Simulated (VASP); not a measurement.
Crystal: Zn3Se2S.

```xyz
12
Lattice="0.0224 -3.9779 0.0552 8.0431 -0.0447 -0.0681 -2.0941 1.8831 8.5296" Properties=species:S:1:pos:R:3 pbc="T T T"
Zn    1.9347   -2.0341    5.5938
Zn    6.0365   -2.1786    5.5139
Zn    1.9907   -1.9223   -0.0150
Zn    6.1084   -2.0327   -0.0281
Zn   -0.0550   -0.0369    2.8867
Zn    4.0304   -0.0759    3.0002
Se    0.0557   -2.1190    1.5050
Se    4.0031   -2.0778    1.5582
Se   -0.1022   -2.1300    7.0803
Se    3.8959   -2.0922    7.0756
S     1.9469   -0.0055    4.2499
S     6.0774    0.0068    4.1948
```

* Program: VASP 6.6.1
* Task: relaxation of cell and atoms
* Functional: PBE
* Potentials or basis: VASP PAW PBE potentials, release 64 (Zn, Se, S)
* Cutoff: 600 eV
* k mesh: 4 × 2 × 4
* Occupations: gaussian, width 0.1 eV
* Spin: no spin polarisation

At the start: pressure -0.2 GPa; volume 22.76 Å³/atom.

Where does the relaxation end?

Over 16 steps the energy falls by 35.0 meV/atom and the volume is 22.47 Å³/atom (-1.3 %); space group P1 (No. 1, to 0.1 Å) before, I-4m2 (No. 119, to 0.1 Å).

The path:
```
step  energy change (eV)  largest force (eV/Å)  pressure (GPa)  volume (Å³)
   1              0.0000                1.4262           -0.16       273.16
   2             -0.2944                0.5708           -0.45       272.24
   3             -0.3400                0.5550           -0.32       271.57
   4             -0.3943                0.2830            0.09       269.35
   5             -0.3971                0.2519            0.25       268.72
   6             -0.4081                0.1270           -0.09       270.13
   7             -0.4101                0.1029           -0.30       271.05
   8             -0.4145                0.0697            0.03       269.56
   9             -0.4146                0.0776            0.08       269.34
  10             -0.4163                0.0650            0.03       269.58
  11             -0.4172                0.0658           -0.05       269.94
  12             -0.4185                0.0521           -0.03       269.86
  13             -0.4192                0.0514            0.00       269.74
  14             -0.4192                0.0545            0.00       269.72
  15             -0.4200                0.0335            0.01       269.69
  16             -0.4204                0.0228            0.02       269.64
```

Final structure:
```xyz
12
Lattice="0.0000 -4.0055 -0.0002 8.0088 -0.0007 -0.0008 -2.0019 2.0030 8.4057" Properties=species:S:1:pos:R:3 pbc="T T T"
Zn    1.9985   -1.9982    5.5006
Zn    6.0048   -2.0059    5.5064
Zn    2.0065   -1.9980    0.0047
Zn    4.0060   -0.0017    8.3994
Zn   -0.0031   -0.0050    2.9002
Zn    4.0080   -0.0014    2.9020
Se   -0.0004   -2.0068    1.4494
Se    4.0088   -2.0029    1.4492
Se    0.0010   -1.9977    6.9572
Se    4.0007   -2.0042    6.9518
S     2.0010    0.0040    4.1998
S     6.0071   -0.0042    4.2074
```

Time and hardware: the PBE cell relaxation behind this (12 atoms in its input) took 20 min on 4 MPI ranks of Intel Xeon Platinum 8488C (Sapphire Rapids). Command: `mpirun -np 4 vasp_std > vasp.out`. The host was shared with other jobs.
